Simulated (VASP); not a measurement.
# Sn (Fd-3m) in VASP: a series of runs

Sn is run at these levels: r2SCAN; tasks: single point.

Program: VASP 6.6.1. These are calculated values, not measurements. Logs are shortened: lines on timing, memory, paths and dates and some standing lists are left out, and cuts for length are marked.

### Step 1. The cell of the first run

Symmetry: Fd-3m, No. 227, cubic system. The conventional cell has a = 6.568 Å, b = 6.568 Å, c = 6.568 Å, α = 90.00°, β = 90.00°, γ = 90.00°. Sn (site symmetry -43m) has 4 Sn at 2.84 Å within 3.7 Å.

This isn't the form of Sn at room conditions, which is tetragonal (white tin).

### Step 2. Single point, r2SCAN

POSCAR reads:

```
Sn
1.0
    0.0000000000      3.2840539893      3.2840539893
    3.2840539893      0.0000000000      3.2840539893
    3.2840539893      3.2840539893      0.0000000000
Sn
2
Direct
    0.5000000000      0.5000000000      0.5000000000
    0.7500000000      0.7500000000      0.7500000000
```

INCAR.step1 reads:

```
  PREC = Accurate
  ENCUT = 520
  ISMEAR = -1
  SIGMA = 0.1
  LREAL = F
  LASPH = T
  NELM = 80
  NBANDS = 21
  GGA = PE
  ALGO = Normal
  EDIFF = 1E-4
  LWAVE = T
  LCHARG = F
```

INCAR.step2 reads:

```
  PREC = Accurate
  ENCUT = 520
  EDIFF = 1E-7
  ISMEAR = -1
  SIGMA = 0.1
  LREAL = F
  LASPH = T
  NELM = 80
  ALGO = Normal
  ISIF = 2
  LWAVE = F
  LCHARG = F
  METAGGA = R2SCAN
  LMIXTAU = T
  NBANDS = 21
  ISTART = 1
```

KPOINTS reads:

```
regular mesh
0
Gamma
  12 12 12
```

Potentials or basis: VASP PAW PBE potentials, release 64 (Sn_d).

Command:

```
$ cat potpaw_PBE.64/Sn_d/POTCAR > POTCAR
$ cp INCAR.step1 INCAR
$ mpirun -np 1 vasp_std > vasp.out
$ cp INCAR.step2 INCAR
$ mpirun -np 1 vasp_std > vasp.out
```

OUTCAR:

```text
PREC = Accurate
   ENCUT = 520
   EDIFF = 1E-7
   ISMEAR = -1
   LREAL = F
   LASPH = T
   NELM = 80
   ISIF = 2
   METAGGA = R2SCAN
   ISTART = 1

 ion  position               nearest neighbor table
   1  0.500  0.500  0.500-   2 2.84   2 2.84   2 2.84   2 2.84
   2  0.750  0.750  0.750-   1 2.84   1 2.84   1 2.84   1 2.84

  LATTYP: Found a face centered cubic cell.
 ALAT       =     6.5681079786

  Lattice vectors:

 A1 = (   0.0000000000,   3.2840539893,   3.2840539893)
 A2 = (   3.2840539893,   0.0000000000,   3.2840539893)
 A3 = (   3.2840539893,   3.2840539893,   0.0000000000)

Analysis of symmetry for initial positions (statically):
=====================================================================
 Subroutine PRICEL returns:
 Original cell was already a primitive cell.

 Routine SETGRP: Setting up the symmetry group for a
 face centered cubic supercell.

 Subroutine GETGRP returns: Found 48 space group operations
 (whereof 24 operations were pure point group operations)
 out of a pool of 48 trial point group operations.

The static configuration has the point symmetry T_d .
 The point group associated with its full space group is O_h .

Analysis of symmetry for dynamics (positions and initial velocities):
=====================================================================
 Subroutine PRICEL returns:
 Original cell was already a primitive cell.

 Routine SETGRP: Setting up the symmetry group for a
 face centered cubic supercell.

 Subroutine GETGRP returns: Found 48 space group operations
 (whereof 24 operations were pure point group operations)
 out of a pool of 48 trial point group operations.

The dynamic configuration has the point symmetry T_d .
 The point group associated with its full space group is O_h .

 Subroutine INISYM returns: Found 48 space group operations
 (whereof 24 operations are pure point group operations),
 and found     1 'primitive' translations

----------------------------------------------------------------------------------------

                                     Primitive cell

  volume of cell :      70.8371

  direct lattice vectors                    reciprocal lattice vectors
     0.000000000  3.284053989  3.284053989    -0.152250847  0.152250847  0.152250847
     3.284053989  0.000000000  3.284053989     0.152250847 -0.152250847  0.152250847
     3.284053989  3.284053989  0.000000000     0.152250847  0.152250847 -0.152250847

[... 73 lines left out ...]
 SYSTEM =  unknown system
   PREC   = accura    normal or accurate (medium, high low for compatibility)
   ISTART =      1    job   : 0-new  1-cont  2-samecut
   ICHARG =      0    charge: 1-file 2-atom 10-const
   ISPIN  =      1    spin polarized calculation?
   LNONCOLLINEAR =      F non collinear calculations
   LSORBIT =      F    spin-orbit coupling
   LASPH  =      T    aspherical Exc in radial PAW
   ENCUT  =  520.0 eV  38.22 Ry    6.18 a.u.   8.64  8.64  8.64*2*pi/ulx,y,z
   NELM   =     80;   NELMIN=  2; NELMDL=  0     # of ELM steps
   EDIFF  = 0.1E-06   stopping-criterion for ELM
   LREAL  =      F    real-space projection
   EDIFFG = 0.1E-05   stopping-criterion for IOM
   NSW    =      0    number of steps for IOM
   IBRION =     -1    ionic relax: 0-MD 1-quasi-New 2-CG
   NFREE  =      0    steps in history (QN), initial steepest desc. (CG)
   ISIF   =      2    stress and relaxation
   ISYM   =      2    0-nonsym 1-usesym 2-fastsym
   POTIM  = 0.5000    time-step for ionic-motion
   TEBEG  =    0.0;   TEEND  =   0.0 temperature during run
   PSTRESS=    0.0 pullay stress
   NELECT =      28.0000    total number of electrons
   NUPDOWN=      -1.0000    fix difference up-down
   EMIN   =  10.00;   EMAX   =-10.00  energy-range for DOS
   EFERMI =   0.00;   METHOD = LEGACY
   ISMEAR =    -1;   SIGMA  =   0.10  broadening in eV -4-tet -1-fermi 0-gaus
   EFERMI_NEDOS =   21; number of points for ismear=-14 and -15
   IALGO  =     38    algorithm
   IMIX   =      4    mixing-type and parameters
     AMIX     =   0.40;   BMIX     =  1.00
     AMIX_MAG =   1.60;   BMIX_MAG =  1.00
  volume/ion in A,a.u.               =      35.42       239.02
  Fermi-wavevector in a.u.,A,eV,Ry     =   1.201454  2.270419 19.639904  1.443492
  Thomas-Fermi vector in A             =   2.337263
   LORBIT       =      0    0 simple, 1 ext, 2 COOP (PROOUT), +10 PAW based schemes
   METAGGA = R2SCAN    functional components
   LHFCALC =     F    Hartree Fock is set to
   AEXX    =    0.0000 exact exchange contribution
   IVDW    =     0    specifies the selected vdW correction
   LEPSILON=     F    determine dielectric tensor
   LRPA    =     F    only Hartree local field effects (RPA)
 non-spin polarized calculation
  energy-cutoff  :      520.00
  volume of cell :       70.84
 maximum number of plane-waves:      1932
   NGX = 17   NGY = 17   NGZ = 17

 number of electron      27.9999984 magnetization

 Free energy of the ion-electron system (eV)
  ---------------------------------------------------
  ext. energy  EPLUGINS =         0.00000000
  ---------------------------------------------------
  free energy    TOTEN  =       -49.49699030 eV

  energy without entropy =      -49.49334900  energy(sigma->0) =      -49.49516965

 E-fermi :   5.2284     XC(G=0):  -9.4229

 val. band max:        5.2041686875   @ k =   0.0000   0.0000   0.0000
 cond. band min:       5.2622536508   @ k =   0.5000   0.0000   0.0000
 fundamental gap:      0.0580849634
 Fermi energy:         5.2284209316

 k-point     1 :       0.0000    0.0000    0.0000
  band No.  band energies     occupation
      1     -17.1348      2.00000
      2     -17.1348      2.00000
      3     -17.1348      2.00000
      4     -17.0731      2.00000
      5     -17.0731      2.00000
      6     -16.7787      2.00000
[... 565 lines left out ...]
     20      13.3337      0.00000
     21      13.6170      0.00000

 [... further k-points ...]
[... 5 lines left out ...]
  --------------------------------------------------------------------------------------
  -------------------------------------------------------------------------------------
  Total       -0.0154061     -0.0154061     -0.0154061      0.0000000      0.0000000     -0.0000000
  in kB       -0.3484518     -0.3484518     -0.3484518      0.0000000      0.0000000     -0.0000000
  external PRESSURE =      -0.3484518 kB  Pullay stress =       0.0000000 kB

 VOLUME and BASIS-vectors are now :
 -----------------------------------------------------------------------------
  energy-cutoff  :      520.00
  volume of cell :       70.84
      direct lattice vectors                 reciprocal lattice vectors
     0.000000000  3.284053989  3.284053989    -0.152250847  0.152250847  0.152250847
     3.284053989  0.000000000  3.284053989     0.152250847 -0.152250847  0.152250847
     3.284053989  3.284053989  0.000000000     0.152250847  0.152250847 -0.152250847

 POSITION                                       TOTAL-FORCE (eV/Angst)
 -----------------------------------------------------------------------------------
      3.28405      3.28405      3.28405         0.000000      0.000000      0.000000
      4.92608      4.92608      4.92608        -0.000000     -0.000000     -0.000000
 -----------------------------------------------------------------------------------
    total drift:                                0.000000      0.000000      0.000000

  FREE ENERGIE OF THE ION-ELECTRON SYSTEM (eV)
  ---------------------------------------------------
  free  energy   TOTEN  =       -49.4969902956 eV

  energy  without entropy=      -49.4933489996  energy(sigma->0) =      -49.49516965
```

OUTCAR.step1:

```text
PREC = Accurate
   ENCUT = 520
   ISMEAR = -1
   LREAL = F
   LASPH = T
   NELM = 80
[... 796 lines left out ...]
 -----------------------------------------------------------------------------------
      3.28405      3.28405      3.28405         0.000000     -0.000000      0.000000
      4.92608      4.92608      4.92608        -0.000000      0.000000     -0.000000
 -----------------------------------------------------------------------------------
    total drift:                                0.000000      0.000000      0.000000

  FREE ENERGIE OF THE ION-ELECTRON SYSTEM (eV)
  ---------------------------------------------------
  free  energy   TOTEN  =        -7.6824022832 eV

  energy  without entropy=       -7.6767961794  energy(sigma->0) =       -7.67959923
```

OSZICAR.step1:

```text
N       E                     dE             d eps       ncg     rms          rms(c)
DAV:   1     0.230409767057E+03    0.23041E+03   -0.14855E+04  3049   0.193E+03
DAV:   2     0.175444188462E+02   -0.21287E+03   -0.20859E+03  3044   0.447E+02
DAV:   3    -0.692403027394E+01   -0.24468E+02   -0.24337E+02  3559   0.141E+02
DAV:   4    -0.770772893345E+01   -0.78370E+00   -0.78338E+00  3414   0.285E+01
DAV:   5    -0.773434752919E+01   -0.26619E-01   -0.26618E-01  4379   0.511E+00    0.305E+00
DAV:   6    -0.769763300840E+01    0.36715E-01   -0.27131E-02  4109   0.196E+00    0.179E+00
DAV:   7    -0.768025197319E+01    0.17381E-01   -0.41939E-02  3294   0.215E+00    0.160E-01
DAV:   8    -0.768202110105E+01   -0.17691E-02   -0.58727E-03  3394   0.871E-01    0.464E-02
DAV:   9    -0.768236452189E+01   -0.34342E-03   -0.41619E-04  2723   0.172E-01    0.141E-02
DAV:  10    -0.768240228317E+01   -0.37761E-04   -0.66636E-05  2880   0.612E-02
   1 F= -.76824023E+01 E0= -.76795992E+01  d E =-.560610E-02
```

Run time: 5.8 min. Hardware: 1 thread of Intel Xeon Platinum 8259CL at 2.50GHz (Skylake/Cascade Lake), shared host; peak memory 0.26 GiB.

What came out:

```
Free energy            : -49.4970 eV
Pressure               : 0.0 GPa
Band gap on the k mesh : zero (filled and empty bands touch)
```

Levels at points of the mesh, in eV from the Fermi level:
```
           k point  band 10  band 11  band 12  band 13  band 14  band 15  band 16  band 17  band 18  band 19
(0.00, 0.00, 0.00)   -21.99   -10.92    -0.65    -0.02    -0.02    -0.02     2.19     2.19     2.19     5.34
(0.50, 0.00, 0.00)   -21.95    -9.27    -6.48    -1.24    -1.24     0.03     3.32     3.32     5.94     8.72
(0.50, 0.50, 0.00)   -21.93    -7.76    -7.76    -2.59    -2.59     0.93     0.93     7.89     7.89     9.54
```

Caveat: the PAW data sets were made with another functional, which shifts forces and pressure a little; spin-orbit coupling is left out, which moves the levels of the heavy elements.

### Step 3. Single point, r2SCAN

POSCAR is that of step 2.

INCAR.step1 reads:

```
SYSTEM = Sn
ALGO     = Normal         ! electronic algorithm
EDIFF    = 1E-4           ! SCF threshold, eV
ENCUT    = 520            ! plane-wave cutoff, eV
GGA      = PE             ! functional
ISMEAR   = -1             ! smearing method
LASPH    = .TRUE.         ! aspherical terms in the spheres
LCHARG   = .FALSE.        ! write CHGCAR
LREAL    = .FALSE.        ! projectors in reciprocal space
LWAVE    = .TRUE.         ! write WAVECAR
NBANDS   = 21             ! bands
NELM     = 100            ! most SCF steps
PREC     = Accurate       ! precision mode
SIGMA    = 0.1            ! smearing width, eV
```

INCAR.step2 reads:

```
SYSTEM = Sn
ALGO     = Normal         ! electronic algorithm
EDIFF    = 1E-7           ! SCF threshold, eV
ENCUT    = 520            ! plane-wave cutoff, eV
ISIF     = 2              ! what is computed and relaxed
ISMEAR   = -1             ! smearing method
ISTART   = 1            
LASPH    = .TRUE.         ! aspherical terms in the spheres
LCHARG   = .TRUE.         ! write CHGCAR
LELF     = .TRUE.         ! ELF
LMIXTAU  = .TRUE.       
LREAL    = .FALSE.        ! projectors in reciprocal space
LVHAR    = .TRUE.       
LWAVE    = .FALSE.        ! write WAVECAR
METAGGA  = R2SCAN         ! meta-GGA
NBANDS   = 21             ! bands
NELM     = 100            ! most SCF steps
PREC     = Accurate       ! precision mode
SIGMA    = 0.1            ! smearing width, eV
```

KPOINTS reads:

```
k-points
0
G
  14 14 14
  0 0 0
```

Potentials or basis: VASP PAW PBE potentials, release 64 (Sn_d).

Command:

```
$ cat potpaw_PBE.64/Sn_d/POTCAR > POTCAR
$ cp INCAR.step1 INCAR
$ mpirun -np 1 vasp_std > vasp.out
$ cp INCAR.step2 INCAR
$ mpirun -np 1 vasp_std > vasp.out
```

It took 8 min on 1 thread of Intel Xeon Platinum 8259CL at 2.50GHz (Skylake/Cascade Lake), shared host; peak memory 0.29 GiB.

Results (log left out):

```
Free energy            : -49.4973 eV
Pressure               : 0.0 GPa
Band gap on the k mesh : zero (filled and empty bands touch)
```

Levels at points of the mesh, in eV from the Fermi level:
| k point | band 12 | band 13 | band 14 | band 15 | band 16 | band 17 |
| --- | --- | --- | --- | --- | --- | --- |
| (0.00, 0.00, 0.00) | -0.67 | -0.04 | -0.04 | -0.04 | 2.18 | 2.18 |
| (0.50, 0.00, 0.00) | -6.50 | -1.26 | -1.26 | 0.02 | 3.31 | 3.31 |
| (0.50, 0.50, 0.00) | -7.78 | -2.60 | -2.60 | 0.91 | 0.91 | 7.88 |

Caveat: the PAW data sets were made with another functional, which shifts forces and pressure a little; spin-orbit coupling is left out, which moves the levels of the heavy elements.

(Part 1 of 2 ends here.)

The gap in the log of VASP goes by the Fermi energy; the results here count the filled bands.